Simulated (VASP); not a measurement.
# BaTiO3 (an interface model) in VASP: single point with PBE

Aim: the single point of BaTiO3 (an interface model) with PBE.

Program: VASP 6.6.1. These are calculated values, not measurements. Logs are shortened: lines on timing, memory, paths and dates and some standing lists are left out, and cuts for length are marked.

## Step 1: The cell of the first run

The cell holds layers of an interface, 30 atoms: a = 5.684 Å, b = 5.684 Å, c = 14.492 Å, α = 90.00°, β = 90.00°, γ = 120.00°.

## Step 2: Single point, PBE

INCAR reads:

```
PREC = Accurate ; ENCUT = 520
EDIFF = 1E-6 ; ISMEAR = 0
SIGMA = 0.05 ; LREAL = F
LASPH = T ; NELM = 120
ALGO = Normal ; ISIF = 2
LWAVE = F ; LCHARG = T
GGA = PE ; LELF = T
LVHAR = T ; NBANDS = 141
GGA_COMPAT = F
```

KPOINTS reads:

```
Automatic mesh
0
Gamma
  6 6 2
```

POSCAR reads:

```
BaTiO3
1.0
    5.6840752847      0.0000000000      0.0000000000
   -2.8420376423      4.9225535936      0.0000000000
    0.0000000000      0.0000000000     14.4919037545
Ba Ti O
6 6 18
Direct
    0.3333333333      0.6666666667      0.1143723622
    0.0000000000      1.0000000000      0.2500000000
    0.6666666667      0.3333333333      0.3856276378
    0.3333333333      0.6666666667      0.8856276378
    0.0000000000      1.0000000000      0.7500000000
    0.6666666667      0.3333333333      0.6143723622
    0.0000000000      0.0000000000      0.0000000000
    0.6666666667      0.3333333333      0.1554456566
    0.3333333333      0.6666666667      0.3445543434
    0.6666666667      0.3333333333      0.8445543434
    0.3333333333      0.6666666667      0.6554456566
    1.0000000000      1.0000000000      0.5000000000
    0.8383702348      0.1616297652      0.0890447052
    0.5000000000      0.5000000000      0.2500000000
    0.1616297652      0.8383702348      0.4109552948
    0.8383702348      0.6767404697      0.0890447052
    0.5000000000      0.0000000000      0.2500000000
    0.1616297652      0.3232595303      0.4109552948
    0.3232595303      0.1616297652      0.0890447052
    0.0000000000      0.5000000000      0.2500000000
    0.6767404697      0.8383702348      0.4109552948
    0.8383702348      0.1616297652      0.9109552948
    0.5000000000      0.5000000000      0.7500000000
    0.1616297652      0.8383702348      0.5890447052
    0.8383702348      0.6767404697      0.9109552948
    0.5000000000      0.0000000000      0.7500000000
    0.1616297652      0.3232595303      0.5890447052
    0.3232595303      0.1616297652      0.9109552948
    0.0000000000      0.5000000000      0.7500000000
    0.6767404697      0.8383702348      0.5890447052
```

Potentials or basis: VASP PAW PBE potentials, release 64 (Ba_sv, Ti_sv, O).

The run is started by

```console
$ cat potpaw_PBE.64/Ba_sv/POTCAR potpaw_PBE.64/Ti_sv/POTCAR potpaw_PBE.64/O/POTCAR > POTCAR
$ mpirun -np 1 vasp_std > vasp.out
```

OUTCAR:

```text
PREC = Accurate
   ENCUT = 520
   EDIFF = 1E-6
   ISMEAR = 0
   LREAL = F
   LASPH = T
   NELM = 120
   ISIF = 2
   GGA = PE

 ion  position               nearest neighbor table
   1  0.333  0.667  0.114-  17 2.56  20 2.56  14 2.56  19 2.87  16 2.87  19 2.87  16 2.87  13 2.87
                            13 2.87   4 3.31   8 3.34   8 3.34   8 3.34   9 3.34   7 3.68   7 3.68
   2  0.000  0.000  0.250-  16 2.82  18 2.82  19 2.82  21 2.82  13 2.82  15 2.82  20 2.84  20 2.84
                            17 2.84  17 2.84  14 2.84  14 2.84   8 3.56   9 3.56   8 3.56   9 3.56
   3  0.667  0.333  0.386-  17 2.56  20 2.56  14 2.56  21 2.87  18 2.87  21 2.87  18 2.87  15 2.87
                            15 2.87   6 3.31   9 3.34   9 3.34   9 3.34   8 3.34  12 3.68  12 3.68
   4  0.333  0.667  0.886-  26 2.56  29 2.56  23 2.56  28 2.87  25 2.87  28 2.87  25 2.87  22 2.87
                            22 2.87   1 3.31  10 3.34  10 3.34  10 3.34  11 3.34   7 3.68   7 3.68
   5  0.000  0.000  0.750-  25 2.82  27 2.82  28 2.82  30 2.82  22 2.82  24 2.82  29 2.84  29 2.84
                            26 2.84  26 2.84  23 2.84  23 2.84  10 3.56  11 3.56  10 3.56  11 3.56
   6  0.667  0.333  0.614-  26 2.56  29 2.56  23 2.56  30 2.87  27 2.87  30 2.87  27 2.87  24 2.87
                            24 2.87   3 3.31  11 3.34  11 3.34  11 3.34  10 3.34  12 3.68  12 3.68
   7  0.000  0.000  0.000-  16 2.05  25 2.05  19 2.05  28 2.05  13 2.05  22 2.05   2 3.62   5 3.62
                             4 3.68   1 3.68   1 3.68   4 3.68   1 3.68   4 3.68
   8  0.667  0.333  0.155-  13 1.95  16 1.95  19 1.95  17 2.14  20 2.14  14 2.14   1 3.34   1 3.34
                             1 3.34   3 3.34   2 3.56   2 3.56   2 3.56
   9  0.333  0.667  0.345-  15 1.95  18 1.95  21 1.95  17 2.14  20 2.14  14 2.14   3 3.34   3 3.34
                             3 3.34   1 3.34   2 3.56   2 3.56   2 3.56
  10  0.667  0.333  0.845-  22 1.95  25 1.95  28 1.95  26 2.14  29 2.14  23 2.14   4 3.34   4 3.34
                             4 3.34   6 3.34   5 3.56   5 3.56   5 3.56
  11  0.333  0.667  0.655-  24 1.95  27 1.95  30 1.95  26 2.14  29 2.14  23 2.14   6 3.34   6 3.34
                             6 3.34   4 3.34   5 3.56   5 3.56   5 3.56
  12  0.000  0.000  0.500-  18 2.05  27 2.05  21 2.05  30 2.05  15 2.05  24 2.05   2 3.62   5 3.62
                             3 3.68   6 3.68   3 3.68   6 3.68   3 3.68   6 3.68
  13  0.838  0.162  0.089-   8 1.95   7 2.05   2 2.82   1 2.87   1 2.87
  14  0.500  0.500  0.250-   8 2.14   9 2.14   1 2.56   3 2.56   2 2.84   2 2.84
  15  0.162  0.838  0.411-   9 1.95  12 2.05   2 2.82   3 2.87   3 2.87
  16  0.838  0.677  0.089-   8 1.95   7 2.05   2 2.82   1 2.87   1 2.87
  17  0.500  0.000  0.250-   8 2.14   9 2.14   1 2.56   3 2.56   2 2.84   2 2.84
  18  0.162  0.323  0.411-   9 1.95  12 2.05   2 2.82   3 2.87   3 2.87
  19  0.323  0.162  0.089-   8 1.95   7 2.05   2 2.82   1 2.87   1 2.87
  20  0.000  0.500  0.250-   8 2.14   9 2.14   1 2.56   3 2.56   2 2.84   2 2.84
  21  0.677  0.838  0.411-   9 1.95  12 2.05   2 2.82   3 2.87   3 2.87
  22  0.838  0.162  0.911-  10 1.95   7 2.05   5 2.82   4 2.87   4 2.87
  23  0.500  0.500  0.750-  10 2.14  11 2.14   4 2.56   6 2.56   5 2.84   5 2.84
  24  0.162  0.838  0.589-  11 1.95  12 2.05   5 2.82   6 2.87   6 2.87
  25  0.838  0.677  0.911-  10 1.95   7 2.05   5 2.82   4 2.87   4 2.87
  26  0.500  0.000  0.750-  10 2.14  11 2.14   4 2.56   6 2.56   5 2.84   5 2.84
  27  0.162  0.323  0.589-  11 1.95  12 2.05   5 2.82   6 2.87   6 2.87
  28  0.323  0.162  0.911-  10 1.95   7 2.05   5 2.82   4 2.87   4 2.87
  29  0.000  0.500  0.750-  10 2.14  11 2.14   4 2.56   6 2.56   5 2.84   5 2.84
  30  0.677  0.838  0.589-  11 1.95  12 2.05   5 2.82   6 2.87   6 2.87

  LATTYP: Found a hexagonal cell.
 ALAT       =     5.6840752847
 C/A-ratio  =     2.5495622469

  Lattice vectors:

 A1 = (   5.6840752847,   0.0000000000,   0.0000000000)
 A2 = (  -2.8420376423,   4.9225535936,   0.0000000000)
 A3 = (   0.0000000000,   0.0000000000,  14.4919037545)

Analysis of symmetry for initial positions (statically):
=====================================================================
 Subroutine PRICEL returns:
 Original cell was already a primitive cell.

 Routine SETGRP: Setting up the symmetry group for a
 hexagonal supercell.

 Subroutine GETGRP returns: Found 24 space group operations
 (whereof 12 operations were pure point group operations)
 out of a pool of 24 trial point group operations.

The static configuration has the point symmetry D_3h.
 The point group associated with its full space group is D_6h.

Analysis of symmetry for dynamics (positions and initial velocities):
=====================================================================
 Subroutine PRICEL returns:
 Original cell was already a primitive cell.

 Routine SETGRP: Setting up the symmetry group for a
 hexagonal supercell.

 Subroutine GETGRP returns: Found 24 space group operations
 (whereof 12 operations were pure point group operations)
 out of a pool of 24 trial point group operations.

The dynamic configuration has the point symmetry D_3h.
 The point group associated with its full space group is D_6h.

 Subroutine INISYM returns: Found 24 space group operations
 (whereof 12 operations are pure point group operations),
[... 110 lines left out ...]
  0.166667  0.000000  0.000000      6.000000
  0.333333  0.000000  0.000000      6.000000
  0.500000  0.000000  0.000000      3.000000
  0.166667  0.166667  0.000000      6.000000
  0.333333  0.166667  0.000000     12.000000
  0.333333  0.333333  0.000000      2.000000
  0.000000  0.000000  0.500000      1.000000
  0.166667  0.000000  0.500000      6.000000
  0.333333  0.000000  0.500000      6.000000
  0.500000  0.000000  0.500000      3.000000
  0.166667  0.166667  0.500000      6.000000
  0.333333  0.166667  0.500000     12.000000
  0.333333  0.333333  0.500000      2.000000
   k-points           NKPTS =     14   k-points in BZ     NKDIM =     14   number of bands    NBANDS=    141
   number of dos      NEDOS =    301   number of ions     NIONS =     30
   total plane-waves  NPLWV = 190512
   dimension x,y,z NGX =    42 NGY =   42 NGZ =  108
   dimension x,y,z NGXF=    84 NGYF=   84 NGZF=  216
   ions per type =               6   6  18
   NGX,Y,Z   is equivalent  to a cutoff of  12.28, 12.28, 12.39 a.u.
   NGXF,Y,Z  is equivalent  to a cutoff of  24.57, 24.57, 24.78 a.u.
 SYSTEM =  unknown system
   PREC   = accura    normal or accurate (medium, high low for compatibility)
   ISTART =      0    job   : 0-new  1-cont  2-samecut
   ICHARG =      2    charge: 1-file 2-atom 10-const
   ISPIN  =      1    spin polarized calculation?
   LNONCOLLINEAR =      F non collinear calculations
   LSORBIT =      F    spin-orbit coupling
   LASPH  =      T    aspherical Exc in radial PAW
   ENCUT  =  520.0 eV  38.22 Ry    6.18 a.u.  10.57 10.57 26.95*2*pi/ulx,y,z
   NELM   =    120;   NELMIN=  2; NELMDL= -5     # of ELM steps
   EDIFF  = 0.1E-05   stopping-criterion for ELM
   LREAL  =      F    real-space projection
   EDIFFG = 0.1E-04   stopping-criterion for IOM
   NSW    =      0    number of steps for IOM
   IBRION =     -1    ionic relax: 0-MD 1-quasi-New 2-CG
   NFREE  =      0    steps in history (QN), initial steepest desc. (CG)
   ISIF   =      2    stress and relaxation
   ISYM   =      2    0-nonsym 1-usesym 2-fastsym
   POTIM  = 0.5000    time-step for ionic-motion
   TEBEG  =    0.0;   TEEND  =   0.0 temperature during run
   PSTRESS=    0.0 pullay stress
   NELECT =     240.0000    total number of electrons
   NUPDOWN=      -1.0000    fix difference up-down
   EMIN   =  10.00;   EMAX   =-10.00  energy-range for DOS
   EFERMI =   0.00;   METHOD = LEGACY
   ISMEAR =     0;   SIGMA  =   0.05  broadening in eV -4-tet -1-fermi 0-gaus
   EFERMI_NEDOS =   21; number of points for ismear=-14 and -15
   IALGO  =     38    algorithm
   IMIX   =      4    mixing-type and parameters
     AMIX     =   0.40;   BMIX     =  1.00
     AMIX_MAG =   1.60;   BMIX_MAG =  1.00
  volume/ion in A,a.u.               =      13.52        91.21
  Fermi-wavevector in a.u.,A,eV,Ry     =   1.374527  2.597480 25.705828  1.889325
  Thomas-Fermi vector in A             =   2.499946
   LORBIT       =      0    0 simple, 1 ext, 2 COOP (PROOUT), +10 PAW based schemes
   GGA     = PE    functional components
   LHFCALC =     F    Hartree Fock is set to
   AEXX    =    0.0000 exact exchange contribution
   IVDW    =     0    specifies the selected vdW correction
   LEPSILON=     F    determine dielectric tensor
   LRPA    =     F    only Hartree local field effects (RPA)
 non-spin polarized calculation
 Gauss-broadening in eV      SIGMA  =   0.05
  energy-cutoff  :      520.00
  volume of cell :      405.49
 maximum number of plane-waves:     10964
   NGX = 21   NGY = 21   NGZ = 53

 number of electron     239.9999965 magnetization

 Free energy of the ion-electron system (eV)
  ---------------------------------------------------
  ext. energy  EPLUGINS =         0.00000000
  ---------------------------------------------------
  free energy    TOTEN  =      -233.25819946 eV

  energy without entropy =     -233.25819946  energy(sigma->0) =     -233.25819946

 E-fermi :   3.8774     XC(G=0): -10.9253

 val. band max:        3.6371520682   @ k =   0.0000   0.0000   0.0000
 cond. band min:       5.2075358348   @ k =   0.0000   0.0000   0.0000
 fundamental gap:      1.5703837667
 Fermi energy:         3.8773852515

 k-point     1 :       0.0000    0.0000    0.0000
  band No.  band energies     occupation
      1     -53.6218      2.00000
      2     -53.6218      2.00000
      3     -53.1874      2.00000
      4     -53.1874      2.00000
      5     -53.1869      2.00000
      6     -53.1868      2.00000
[... 1879 lines left out ...]
    131       6.7368      0.00000
    132       6.7368      0.00000
 [bands above 132 left out]

------------------------ aborting loop because EDIFF is reached ----------------------------------------

  FORCE on cell =-STRESS in cart. coord.  units (eV):
  Direction    XX          YY          ZZ          XY          YZ          ZX
  --------------------------------------------------------------------------------------
  -------------------------------------------------------------------------------------
  Total       -2.2550595     -2.2550595      5.2253542     -0.0000000      0.0000000      0.0000000
  in kB       -8.9103114     -8.9103114     20.6466978     -0.0000000      0.0000000      0.0000000
  external PRESSURE =       0.9420250 kB  Pullay stress =       0.0000000 kB

 VOLUME and BASIS-vectors are now :
 -----------------------------------------------------------------------------
  energy-cutoff  :      520.00
  volume of cell :      405.49
      direct lattice vectors                 reciprocal lattice vectors
     5.684075285  0.000000000  0.000000000     0.175930112  0.101573297  0.000000000
    -2.842037642  4.922553594  0.000000000     0.000000000  0.203146595  0.000000000
     0.000000000  0.000000000 14.491903754     0.000000000  0.000000000  0.069004046

 POSITION                                       TOTAL-FORCE (eV/Angst)
 -----------------------------------------------------------------------------------
     -0.00000      3.28170      1.65747         0.000000     -0.000000     -0.301118
      0.00000      0.00000      3.62298         0.000000     -0.000000      0.000000
      2.84204      1.64085      5.58848         0.000000     -0.000000      0.301118
     -0.00000      3.28170     12.83443         0.000000     -0.000000      0.301118
      0.00000      0.00000     10.86893         0.000000     -0.000000      0.000000
      2.84204      1.64085      8.90343         0.000000     -0.000000     -0.301118
[... 22 lines left out ...]
     -1.42102      2.46128     10.86893         0.000000     -0.000000      0.000000
      1.46396      4.12692      8.53638         0.000335      0.000193     -0.040194
 -----------------------------------------------------------------------------------
    total drift:                               -0.000000      0.000000      0.000000

  FREE ENERGIE OF THE ION-ELECTRON SYSTEM (eV)
  ---------------------------------------------------
  free  energy   TOTEN  =      -233.2581994555 eV

  energy  without entropy=     -233.2581994555  energy(sigma->0) =     -233.25819946
```

It took 20 min on 1 thread of Intel Xeon 6975P-C (Granite Rapids), shared host; peak memory 0.83 GiB.

What came out:

```yaml
Free_energy: -233.2582 eV
Pressure: 0.1 GPa
Largest_force: 0.301 eV/Å
Band_gap_on_the_k_mesh: 1.57 eV
```

Forces on the atoms (eV/Å):
```
Ba   0.000  0.000 -0.301
Ba   0.000  0.000  0.000
Ba   0.000  0.000  0.301
Ba   0.000  0.000  0.301
Ba   0.000  0.000  0.000
Ba   0.000  0.000 -0.301
Ti   0.000  0.000  0.000
Ti   0.000  0.000  0.023
Ti   0.000  0.000 -0.023
Ti   0.000  0.000 -0.023
Ti   0.000  0.000  0.023
Ti   0.000  0.000  0.000
O    0.000  0.000 -0.040
O    0.000  0.000  0.000
O    0.000  0.000  0.040
O    0.000  0.000 -0.040
O    0.000  0.000  0.000
O    0.000  0.000  0.040
O    0.000  0.000 -0.040
O    0.000  0.000  0.000
O    0.000  0.000  0.040
O    0.000  0.000  0.040
O    0.000  0.000  0.000
O    0.000  0.000 -0.040
O    0.000  0.000  0.040
O    0.000  0.000  0.000
O    0.000  0.000 -0.040
O    0.000  0.000  0.040
O    0.000  0.000  0.000
O    0.000  0.000 -0.040
```

Caveat: spin-orbit coupling is left out, which moves the levels of the heavy elements.
